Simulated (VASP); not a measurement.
Write the native input for VASP 6.6.1 that does the following.

| Item | Value |
| --- | --- |
| Task | single point |
| Functional | PBE |
| Potentials or basis | VASP PAW PBE potentials, release 64 (Si) |
| Cutoff | 520 eV |
| k mesh | 2 × 2 × 2, shifted |
| Occupations | gaussian, width 0.1 eV |
| Spin | no spin polarisation |
| Dipole correction | no |
| Further INCAR settings | LREAL = Auto; ALGO = Normal; EDIFF = 1e-06; NBANDS = 56; ISYM = 0 |

The structure of Si lies in POSCAR:

```
Si
1.0
    7.0943079705      0.3621679124     -0.2658166936
    0.3609454155      7.5937477764     -0.3555152276
   -0.2557615734     -0.3537255563      7.3213296640
Si
20
Direct
   -0.0065548704      0.1354061968      0.3974071938
    0.1248546807      0.4719483475      0.7326079975
    0.6712761549      0.9432961472      0.0156108879
    0.9231715346      0.1240469255      0.0784008391
    0.5155858305      0.8726363410      0.2737003195
    0.9943601091      0.9227215680      0.6243880942
    0.2443866814      0.7469332309      0.8552611300
    0.7854227876      0.5117512693      0.6529510588
    0.5247085310      0.3952983271      0.7798775548
    0.4914651397      0.0828076075      0.5363262625
    0.4773166611      0.5898919350      0.0713722974
    0.7819032512      0.1889115814      0.6529354112
    0.4042982874     -0.0015931686      0.8145324438
    0.2737848674      0.4130561543      0.1939952273
    1.0099072692      0.6289387129      0.2141622522
    0.7972321489      0.7260639850      0.4441363859
    0.7801953606      0.6374042139      0.9656641057
    0.2538613102      0.3059666312      0.4760167742
    0.1612879739      0.8788358767      0.1551216383
    0.1759053256      0.2320425276      0.9318161703
```

One way to write it, as run:

INCAR

```
SYSTEM = Si
PREC = Accurate
ENCUT = 520
EDIFF = 1E-6
ISMEAR = 0
SIGMA = 0.1
LREAL = Auto
LASPH = .True.
NELM = 60
ALGO = Normal
ISIF = 2
LWAVE = .False.
LCHARG = .False.
GGA = PE
ISYM = 0
NBANDS = 56
```

KPOINTS

```
Automatic mesh
0
Gamma
  2 2 2
  0.5 0.5 0.5
```

Potentials or basis: VASP PAW PBE potentials, release 64 (Si).

Run with:

```console
$ cat potpaw_PBE.64/Si/POTCAR > POTCAR
$ mpirun -np 1 vasp_std > vasp.out
```

Results of the run:

```json
{
 "Pressure": "0.0 GPa",
 "Largest force": "0.020 eV/Å",
 "Band gap on the k mesh": "zero (bands 40 and 41 overlap by 0.03 eV)"
}
```

Caveat: the k points lie up to 0.45 Å⁻¹ apart.

Wall time 2.5 min on 1 thread of Intel(R) Xeon(R) Platinum 8488C (Sapphire Rapids), on a shared host, peak memory 0.4 GiB.
